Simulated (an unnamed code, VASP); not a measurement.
One calculation of Ti23GaHO48, two programs

```
H O Ti Ga
1.0
     9.18740    0.00000    0.00000
     0.00000    9.18740    0.00000
     0.00000    0.00000    8.87610
H O Ti Ga
1 48 23 1
Direct
  0.73212 0.55133 0.33106
  0.66109 0.63158 0.33133
  0.90195 0.59895 0.16787
  0.90285 0.59836 0.49610
  0.84199 0.35330 0.33209
  0.59533 0.39582 0.16267
  0.59469 0.39665 0.50014
  0.84445 0.84685 0.33181
  0.65252 0.65043 0.00075
  0.65382 0.64988 0.66277
  0.40072 0.59942 0.16182
  0.40077 0.59944 0.50206
  0.59466 0.89707 0.16635
  0.59563 0.89658 0.49525
  0.84663 0.34753 0.99883
  0.84559 0.34817 0.66549
  0.15414 0.65044 0.33139
  0.65155 0.14924 0.33022
  0.84583 0.84750 0.99498
  0.84689 0.84759 0.66819
  0.09532 0.40054 0.16351
  0.09604 0.39996 0.50033
  0.34239 0.34539 0.33226
  0.34568 0.84877 0.33237
  0.89934 0.59756 0.83295
  0.09548 0.89972 0.16597
  0.09456 0.90082 0.49799
  0.59719 0.40079 0.83234
  0.90100 0.09758 0.16347
  0.90053 0.09864 0.49704
  0.15029 0.65131 0.99725
  0.14944 0.65273 0.66528
  0.65172 0.14868 0.99649
  0.65117 0.14922 0.66463
  0.34531 0.34716 0.99836
  0.34639 0.34629 0.66597
  0.34586 0.84821 0.99780
  0.34516 0.84945 0.66620
  0.40307 0.59720 0.83026
  0.59446 0.89928 0.83056
  0.15154 0.15015 0.33159
  0.40149 0.09743 0.16552
  0.40182 0.09720 0.49881
  0.09454 0.40133 0.83019
  0.15181 0.15038 0.99818
  0.15268 0.14975 0.66526
  0.09683 0.90060 0.83334
  0.90289 0.09712 0.82975
  0.40144 0.09750 0.83300
  0.75276 0.76732 0.15895
  0.75320 0.76524 0.50821
  0.01280 0.50619 0.33778
  0.75589 0.25193 0.17275
  0.75243 0.25254 0.50701
  0.50589 0.48978 0.00301
  0.50823 0.49055 0.66544
  0.99685 0.51269 0.00618
  0.99764 0.51390 0.66921
  0.50245 0.00826 0.33846
  0.00131 0.00331 0.34145
  0.73354 0.74669 0.83434
  0.26255 0.74954 0.16805
  0.26377 0.74704 0.50320
  0.49953 0.01123 0.00357
  0.49762 0.00924 0.67345
  0.76408 0.24327 0.83855
  0.00948 0.99668 0.00831
  0.01137 0.99429 0.67211
  0.24540 0.25363 0.17151
  0.24738 0.25434 0.50540
  0.26140 0.74184 0.83651
  0.23879 0.26063 0.83779
  0.48851 0.49624 0.33247
```

Alike in both runs: functional PBE; k mesh 1 × 1 × 1; no spin polarisation.

The unnamed code relaxed the structure, and its values are those at the end. VASP's run is a single point on that final structure, the one shown.

|  | VASP | unnamed code |
| --- | --- | --- |
| version | VASP 6.6.1 | unnamed code |
| potentials or method | VASP PAW PBE potentials, release 64 (H, O, Ti_sv, Ga_d) | scalar-relativistic, plane waves, PAW |
| plane-wave cutoff (eV) | 520 | 420 |
| occupations | gaussian, width 0.01 eV | fixed |
| valence electrons in the cell | 578 | 578 |

The unnamed code gave:

```
gap on the k mesh at the Fermi level (eV) : 2.03
rms of the force components (eV/Å)        : 0.003
```

Task: Estimate VASP's values.

Result: gap on the k mesh at the Fermi level (eV): 2.00; rms of the force components (eV/Å): 0.026.

The k mesh is coarse, so the values compare programs but aren't converged.

Run times:

- unnamed code: 265 s of wall time on 8 threads of an AMD EPYC (Zen 3), started by `dft run input.yaml --threads 8 --pin off --max-ram 18432MiB --backend cpu --events-out ev --progress --plain --runs-dir out`.

Each run was timed once on a shared host, so it is rough. The unnamed code's time covers its whole relaxation, of 22 steps. The unnamed code was a development build.
